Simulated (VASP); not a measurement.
# Ag2ClF (R-3m) in VASP: further runs

Ag2ClF is run at these levels: PBE+D3(BJ); tasks: single point, relaxation of cell and atoms.

All numbers are computed with VASP 6.6.1; they aren't measurements. Logs are shortened: lines on timing, memory, paths and dates and some standing lists are left out, and cuts for length are marked.

### 1 The cell of the first run

It takes space group R-3m (No. 166, trigonal). Conventional cell: a = 3.885 Å, b = 3.885 Å, c = 16.029 Å, α = 90.00°, β = 90.00°, γ = 120.00°. Within 3.3 Å of Ag (site symmetry 3m) lie 3 F at 2.51 Å and 3 Cl at 2.73 Å and 3 Ag at 3.16 Å. Cl (site symmetry -3m) has 6 Ag at 2.73 Å and 6 F at 3.49 Å within 3.6 Å. F (site symmetry -3m) has 6 Ag at 2.51 Å within 3.3 Å.

### 2 Single point, PBE+D3(BJ)

The input, INCAR:

```
SYSTEM = Ag2ClF
PREC     = Accurate       ! precision mode
ENCUT    = 520            ! plane-wave cutoff, eV
EDIFF    = 1E-7           ! SCF threshold, eV
ISMEAR   = 0              ! smearing method
SIGMA    = 0.1            ! smearing width, eV
LREAL    = .False.        ! projectors in reciprocal space
LASPH    = .True.         ! aspherical terms in the spheres
NELM     = 100            ! most SCF steps
ALGO     = Normal         ! electronic algorithm
ISIF     = 2              ! what is computed and relaxed
LWAVE    = .False.        ! write WAVECAR
LCHARG   = .True.         ! write CHGCAR
GGA      = PE             ! functional
IVDW     = 12             ! dispersion correction
LELF     = .True.         ! ELF
LVHAR    = .True.       
NBANDS   = 26             ! bands
```

The input, KPOINTS:

```
regular mesh
0
Gamma
  6 6 6
  0 0 0
```

The input, POSCAR:

```
Ag2ClF
1.0
    1.9426401165      1.1215837942      5.3429270740
   -1.9426401165      1.1215837942      5.3429270740
    0.0000000000     -2.2431675884      5.3429270740
Ag Cl F
2 1 1
Direct
    0.2636985812      0.2636985812      0.2636985812
    0.7363014188      0.7363014188      0.7363014188
    0.5000000000      0.5000000000      0.5000000000
    0.0000000000      0.0000000000      0.0000000000
```

Potentials or basis: VASP PAW PBE potentials, release 64 (Ag, Cl, F).

Run with:

```bash
> cat potpaw_PBE.64/Ag/POTCAR potpaw_PBE.64/Cl/POTCAR potpaw_PBE.64/F/POTCAR > POTCAR
> mpirun -np 1 vasp_std > vasp.out
```

OUTCAR:

```text
SYSTEM = Ag2ClF
   PREC = Accurate
   ENCUT = 520
   EDIFF = 1E-7
   ISMEAR = 0
   LREAL = .False.
   LASPH = .True.
   NELM = 100
   ISIF = 2
   GGA = PE
   IVDW = 12
 IVDW          = 12

 ion  position               nearest neighbor table
   1  0.264  0.264  0.264-   4 2.51   4 2.51   4 2.51   3 2.73   3 2.73   3 2.73   2 3.16   2 3.16
                             2 3.16
   2  0.736  0.736  0.736-   4 2.51   4 2.51   4 2.51   3 2.73   3 2.73   3 2.73   1 3.16   1 3.16
                             1 3.16
   3  0.500  0.500  0.500-   1 2.73   1 2.73   2 2.73   2 2.73   1 2.73   2 2.73
   4  0.000  0.000  0.000-   2 2.51   2 2.51   1 2.51   1 2.51   2 2.51   1 2.51

  LATTYP: Found a trigonal (rhomboedric) cell.
 ALAT       =     5.7947105663
 COS(alpha) =     0.7752233450

  Lattice vectors:

 A1 = (   1.9426401165,   1.1215837942,   5.3429270740)
 A2 = (  -1.9426401165,   1.1215837942,   5.3429270740)
 A3 = (   0.0000000000,  -2.2431675884,   5.3429270740)

Analysis of symmetry for initial positions (statically):
=====================================================================
 Subroutine PRICEL returns:
 Original cell was already a primitive cell.

 Routine SETGRP: Setting up the symmetry group for a
 trigonal (rhombohedral) supercell.

 Subroutine GETGRP returns: Found 12 space group operations
 (whereof 12 operations were pure point group operations)
 out of a pool of 12 trial point group operations.

The static configuration has the point symmetry D_3d.

Analysis of symmetry for dynamics (positions and initial velocities):
=====================================================================
 Subroutine PRICEL returns:
 Original cell was already a primitive cell.

 Routine SETGRP: Setting up the symmetry group for a
 trigonal (rhombohedral) supercell.

 Subroutine GETGRP returns: Found 12 space group operations
 (whereof 12 operations were pure point group operations)
 out of a pool of 12 trial point group operations.

The dynamic configuration has the point symmetry D_3d.

 Subroutine INISYM returns: Found 12 space group operations
 (whereof 12 operations are pure point group operations),
 and found     1 'primitive' translations

----------------------------------------------------------------------------------------

                                     Primitive cell

  volume of cell :      69.8481

  direct lattice vectors                    reciprocal lattice vectors
     1.942640117  1.121583794  5.342927074     0.257381692  0.148599389  0.062387775
    -1.942640117  1.121583794  5.342927074    -0.257381692  0.148599389  0.062387775
[... 92 lines left out ...]
   NSW    =      0    number of steps for IOM
   IBRION =     -1    ionic relax: 0-MD 1-quasi-New 2-CG
   NFREE  =      0    steps in history (QN), initial steepest desc. (CG)
   ISIF   =      2    stress and relaxation
   ISYM   =      2    0-nonsym 1-usesym 2-fastsym
   POTIM  = 0.5000    time-step for ionic-motion
   TEBEG  =    0.0;   TEEND  =   0.0 temperature during run
   PSTRESS=    0.0 pullay stress
   NELECT =      36.0000    total number of electrons
   NUPDOWN=      -1.0000    fix difference up-down
   EMIN   =  10.00;   EMAX   =-10.00  energy-range for DOS
   EFERMI =   0.00;   METHOD = LEGACY
   ISMEAR =     0;   SIGMA  =   0.10  broadening in eV -4-tet -1-fermi 0-gaus
   EFERMI_NEDOS =   21; number of points for ismear=-14 and -15
   IALGO  =     38    algorithm
   IMIX   =      4    mixing-type and parameters
     AMIX     =   0.40;   BMIX     =  1.00
     AMIX_MAG =   1.60;   BMIX_MAG =  1.00
  volume/ion in A,a.u.               =      17.46       117.84
  Fermi-wavevector in a.u.,A,eV,Ry     =   1.312575  2.480407 23.440841  1.722853
  Thomas-Fermi vector in A             =   2.442958
   LORBIT       =      0    0 simple, 1 ext, 2 COOP (PROOUT), +10 PAW based schemes
   GGA     = PE    functional components
   LHFCALC =     F    Hartree Fock is set to
   AEXX    =    0.0000 exact exchange contribution
   IVDW    =    12    specifies the selected vdW correction
   LEPSILON=     F    determine dielectric tensor
   LRPA    =     F    only Hartree local field effects (RPA)
 non-spin polarized calculation
 Gauss-broadening in eV      SIGMA  =   0.10
  energy-cutoff  :      520.00
  volume of cell :       69.85
 maximum number of plane-waves:      1910
 NGX is ok and might be reduce to    48
   NGX = 21   NGY = 21   NGZ = 21

 number of electron      36.0000001 magnetization

 Free energy of the ion-electron system (eV)
  ---------------------------------------------------
  ext. energy  EPLUGINS =         0.00000000
  ---------------------------------------------------
  free energy    TOTEN  =       -11.79901427 eV

  energy without entropy =      -11.79776402  energy(sigma->0) =      -11.79838914

 E-fermi :   4.0389     XC(G=0): -10.4740

 val. band max:        3.9720272274   @ k =   0.0000   0.0000   0.0000
 cond. band min:       4.3560239913   @ k =   0.1667   0.1667   0.1667
 fundamental gap:      0.3839967638
 Fermi energy:         4.0389236061

 k-point     1 :       0.0000    0.0000    0.0000
  band No.  band energies     occupation
      1     -17.9527      2.00000
      2     -11.1043      2.00000
      3      -1.2655      2.00000
      4      -0.8097      2.00000
      5      -0.8097      2.00000
      6       1.1508      2.00000
[... 685 lines left out ...]
     25      15.2135      0.00000
     26      16.5306      0.00000

 [... further k-points ...]

------------------------ aborting loop because EDIFF is reached ----------------------------------------

 Edisp (eV)   -1.19569

 E8    (eV) :    -0.4799

  FORCE on cell =-STRESS in cart. coord.  units (eV):
  Direction    XX          YY          ZZ          XY          YZ          ZX
  --------------------------------------------------------------------------------------
  -------------------------------------------------------------------------------------
  Total      -0.10308    -0.10308    -0.17490     0.00000     0.00000     0.00000
  in kB      -2.36445    -2.36445    -4.01181     0.00000     0.00000     0.00000
  external pressure =       -2.91 kB  Pullay stress =        0.00 kB

 VOLUME and BASIS-vectors are now :
 -----------------------------------------------------------------------------
  energy-cutoff  :      520.00
  volume of cell :       69.85
      direct lattice vectors                 reciprocal lattice vectors
     1.942640117  1.121583794  5.342927074     0.257381692  0.148599389  0.062387775
    -1.942640117  1.121583794  5.342927074    -0.257381692  0.148599389  0.062387775
     0.000000000 -2.243167588  5.342927074     0.000000000 -0.297198778  0.062387775

 POSITION                                       TOTAL-FORCE (eV/Angst)
 -----------------------------------------------------------------------------------
      0.00000      0.00000      4.22677         0.000000      0.000000     -0.005019
      0.00000      0.00000     11.80201         0.000000      0.000000      0.005019
      0.00000      0.00000      8.01439        -0.000000      0.000000     -0.000000
      0.00000      0.00000      0.00000         0.000000      0.000000      0.000000
 -----------------------------------------------------------------------------------
    total drift:                                0.000000      0.000000     -0.000000

  FREE ENERGIE OF THE ION-ELECTRON SYSTEM (eV)
  ---------------------------------------------------
  free  energy   TOTEN  =       -12.9947069144 eV

  energy  without entropy=      -12.9934566619  energy(sigma->0) =      -12.99408179
```

stdout:

```text
POSCAR found type information on POSCAR AgClF
 POSCAR found :  3 types and       4 ions
 scaLAPACK will be used
 LDA part: xc-table for (Slater+PW92), standard interpolation
 POSCAR, INCAR and KPOINTS ok, starting setup
 FFT: planning ... GRIDC
 FFT: planning ... GRID_SOFT
 FFT: planning ... GRID
 WAVECAR not read
 entering main loop
```

Run time: 88 s. Hardware: 1 thread of Intel Xeon Platinum 8488C (Sapphire Rapids), shared host; peak memory 0.36 GiB.

Results:

```yaml
Free_energy: -12.9947 eV
Pressure: -0.3 GPa
Largest_force: 0.005 eV/Å
Band_gap_on_the_k_mesh: zero (filled and empty bands touch)
Dispersion_energy_per_atom: -0.299 eV
```

Forces on the atoms (eV/Å):
```
Ag   0.000  0.000 -0.005
Ag   0.000  0.000  0.005
Cl   0.000  0.000  0.000
F    0.000  0.000  0.000
```

Stress tensor (GPa, compression positive):
```
-0.24  0.00  0.00
 0.00 -0.24  0.00
 0.00  0.00 -0.40
```

Levels at points of the mesh, in eV from the Fermi level:
| k point | band 15 | band 16 | band 17 | band 18 | band 19 | band 20 | band 21 | band 22 |
| --- | --- | --- | --- | --- | --- | --- | --- | --- |
| (0.00, 0.00, 0.00) | -1.68 | -1.61 | -0.20 | -0.07 | -0.07 | 4.51 | 7.69 | 8.29 |
| (0.50, 0.00, 0.00) | -1.35 | -1.31 | -1.10 | -0.57 | 3.31 | 5.23 | 6.89 | 7.40 |
| (0.50, 0.50, 0.00) | -1.64 | -1.49 | -0.37 | -0.20 | 3.17 | 4.63 | 5.22 | 8.65 |
| (0.50, 0.50, 0.50) | -1.14 | -1.14 | -0.53 | -0.53 | 2.06 | 3.04 | 9.65 | 9.65 |

Caveat: semilocal functionals underestimate gaps, and a narrow one can read as zero.

### 3 Relaxation of cell and atoms, PBE+D3(BJ)

This run uses another cell than the first one, of 18.76 Å³/atom.

The input, INCAR:

```
PREC = Accurate ; ENCUT = 600
EDIFF = 1E-7 ; ISMEAR = 0
SIGMA = 0.1 ; LREAL = False
LASPH = True ; NELM = 100
ALGO = Normal ; ISIF = 3
LWAVE = False ; LCHARG = False
GGA = PE ; IVDW = 12
IBRION = 2 ; NSW = 100
EDIFFG = -0.05
```

The input, KPOINTS:

```
regular mesh
0
Gamma
  6 6 6
```

The input, POSCAR:

```
Ag2ClF
1.0
    1.8789512264      1.0848129963      6.1366290082
   -1.8789512264      1.0848129963      6.1366290082
    0.0000000000     -2.1696259927      6.1366290082
Ag Cl F
2 1 1
Direct
    0.2500000000      0.2500000000      0.2500000000
    0.7500000000      0.7500000000      0.7500000000
    0.5000000000      0.5000000000      0.5000000000
    0.0000000000      0.0000000000      0.0000000000
```

Potentials or basis: VASP PAW PBE potentials, release 64 (Ag, Cl, F).

Run with:

```bash
> cat potpaw_PBE.64/Ag/POTCAR potpaw_PBE.64/Cl/POTCAR potpaw_PBE.64/F/POTCAR > POTCAR
> mpirun -np 1 vasp_std > vasp.out
```

Wall time 26 min (1 thread of Intel Xeon Platinum 8488C (Sapphire Rapids), shared host); peak memory 0.48 GiB.

Results (log left out):

```
Free energy                           : -12.9994 eV
Relaxed volume                        : 17.21 Å³/atom
Relaxed cell                          : a = 5.627 Å, b = 5.627 Å, c = 5.627 Å, α = 40.87°, β = 40.87°, γ = 40.87°
Space group after relaxing (to 0.1 Å) : R-3m (No. 166)
Energy gained by relaxing             : 50.8 meV/atom
Ionic steps                           : 17
Pressure after relaxing               : 0.1 GPa
Largest force after relaxing          : 0.023 eV/Å
Band gap on the k mesh                : zero (filled and empty bands touch)
Dispersion energy per atom            : -0.303 eV
```

Forces in eV/Å, atoms in the order of the input:
```
Ag   0.000  0.000 -0.023
Ag   0.000  0.000  0.023
Cl   0.000  0.000  0.000
F    0.000  0.000  0.000
```

Stress tensor (GPa, compression positive):
```
0.03 0.00 0.00
0.00 0.03 0.00
0.00 0.00 0.15
```

Step by step:
```
step  energy change (eV)  largest force (eV/Å)  pressure (GPa)  volume (Å³)
   1              0.0000                0.7546           -1.57        75.05
   2             -0.0660                0.6636           -0.65        73.07
   3             -0.1261                0.2744            3.67        67.32
   4             -0.1333                0.4028            2.25        68.82
   5             -0.1746                0.0954            0.35        70.53
   6             -0.1771                0.0059           -0.19        71.11
   7             -0.1792                0.0028           -0.07        70.93
   8             -0.1842                0.0285            0.27        70.40
   9             -0.1892                0.0741            1.00        69.27
  10             -0.1902                0.0753            0.95        69.30
  11             -0.1930                0.0787            0.74        69.42
  12             -0.1972                0.0855            0.38        69.63
  13             -0.2005                0.0975           -0.34        69.98
  14             -0.2005                0.0963           -0.28        69.95
  15             -0.2012                0.0878           -0.24        69.85
  16             -0.2029                0.0644           -0.14        69.53
  17             -0.2034                0.0227            0.07        68.86
```

Final structure:
```
CELL_PARAMETERS angstrom
1.96463 1.13428 5.14980
-1.96463 1.13428 5.14980
0.00000 -2.26856 5.14980
ATOMIC_POSITIONS crystal
Ag 0.26485 0.26485 0.26485
Ag 0.73515 0.73515 0.73515
Cl 0.50000 0.50000 0.50000
F 0.00000 0.00000 0.00000
```

Levels at points of the mesh, in eV from the Fermi level:
```csv
k point,band 16,band 17,band 18,band 19,band 20,band 21
"(0.00, 0.00, 0.00)",-1.57,-0.21,-0.07,-0.07,4.48,8.02
"(0.50, 0.00, 0.00)",-1.32,-1.16,-0.56,3.24,5.27,7.00
"(0.50, 0.50, 0.00)",-1.46,-0.43,-0.21,3.21,4.66,5.24
"(0.50, 0.50, 0.50)",-1.13,-0.51,-0.51,2.20,3.09,9.55
```

Caveat: semilocal functionals underestimate gaps, and a narrow one can read as zero; the relaxation stopped at a loose force limit of 0.05 eV/Å, so its end isn't a converged minimum.

The gap in the log of VASP goes by the Fermi energy; the results here count the filled bands.